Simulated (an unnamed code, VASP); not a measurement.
Two plane-wave programs on SiO2

INCAR

```
ALGO = Normal
EDIFF = 1E-6
ENCUT = 520
GGA = CA
ISIF = 2
ISMEAR = 0
LASPH = T
LCHARG = F
LREAL = F
LWAVE = F
NBANDS = 25
NELM = 60
PREC = Accurate
SIGMA = 0.05
```

File KPOINTS:

```
k-points
0
Gamma
  6 6 8
```

File POSCAR:

```
SiO2
1.0
    4.1801000000      0.0000000000      0.0000000000
    0.0000000000      4.1801000000      0.0000000000
    0.0000000000      0.0000000000      2.5974000000
Si O
2 4
Direct
    0.5000000000      0.5000000000      0.5000000000
    0.0000000000      0.0000000000      0.0000000000
    0.6944252994      0.6944252994      0.0000000000
    0.1944252994      0.8055747006      0.5000000000
    0.3055747006      0.3055747006      0.0000000000
    0.8055747006      0.1944252994      0.5000000000
```

Input for the unnamed code:

```yaml
crystal:
  lattice:
    - [4.1801, 0.0, 0.0]
    - [0.0, 4.1801, 0.0]
    - [0.0, 0.0, 2.5974]
  atoms:
    - { symbol: Si, position: [0.5, 0.5, 0.5] }
    - { symbol: Si, position: [0.0, 0.0, 0.0] }
    - { symbol: O, position: [0.6944252994, 0.6944252994, 0.0] }
    - { symbol: O, position: [0.1944252994, 0.8055747006, 0.5] }
    - { symbol: O, position: [0.3055747006, 0.3055747006, 0.0] }
    - { symbol: O, position: [0.8055747006, 0.1944252994, 0.5] }
basis:
  ecutwfc: 520.0
kpoints:
  mp_grid: { grid: [6, 6, 8] }
hamiltonian:
  xc: lda
  pseudopotentials: { kind: paw, paw: { folder: soft_1 } }
scf:
  occupations: { method: gaussian, width: 0.05 }
output:
  forces: true
  stress: true
  eigenvalues: true
```

Alike in both runs: task single point; functional LDA; k mesh 6 × 6 × 8; occupations gaussian, width 0.05 eV; no spin polarisation.

|  | VASP | unnamed code |
| --- | --- | --- |
| version | VASP 6.6.1 | unnamed code |
| potentials or method | VASP PAW LDA potentials, release 64 (Si, O), cutoff 520 eV | scalar-relativistic, plane waves, PAW |
| valence electrons in the cell | 32 | 32 |

|  | VASP | unnamed code | unnamed code less VASP |
| --- | --- | --- | --- |
| gap on the k mesh at the Fermi level (eV) | 6.14 | 6.14 | +0.001 |
| least direct gap on the mesh (eV) | 6.14 | 6.14 | +0.001 |
| pressure (GPa) | 7.0 | 5.9 | -1.15 |
| traceless stress, the component that is largest in VASP (GPa) | 11.78 | 10.97 | -0.811 |
| rms of the force components (eV/Å) | 0.013 | 0.035 | +0.0227 |

LDA's correlation is that of Perdew and Zunger in VASP and of Perdew and Wang (1992) in the unnamed code. Atom by atom the forces differ by 0.023 eV/Å (rms over components).

Time and hardware:

|  | unnamed code | VASP |
| --- | --- | --- |
| wall time | 3.4 s | not given |
| run on | 2 threads | 1 core |
| processor | Arm Neoverse N1 | AMD EPYC 7R13 |
| launch command | `dft run input.yaml --threads 2 --pin off --max-ram 4096MiB --backend cpu --events-out ev --progress --plain --runs-dir out` | `mpirun -np 1 vasp_std > vasp.out` |

Each time is that of a single run on a shared host, so it is rough. A time includes anything else that the run computed. The unnamed code was a development build. These times show the scale of the cost.
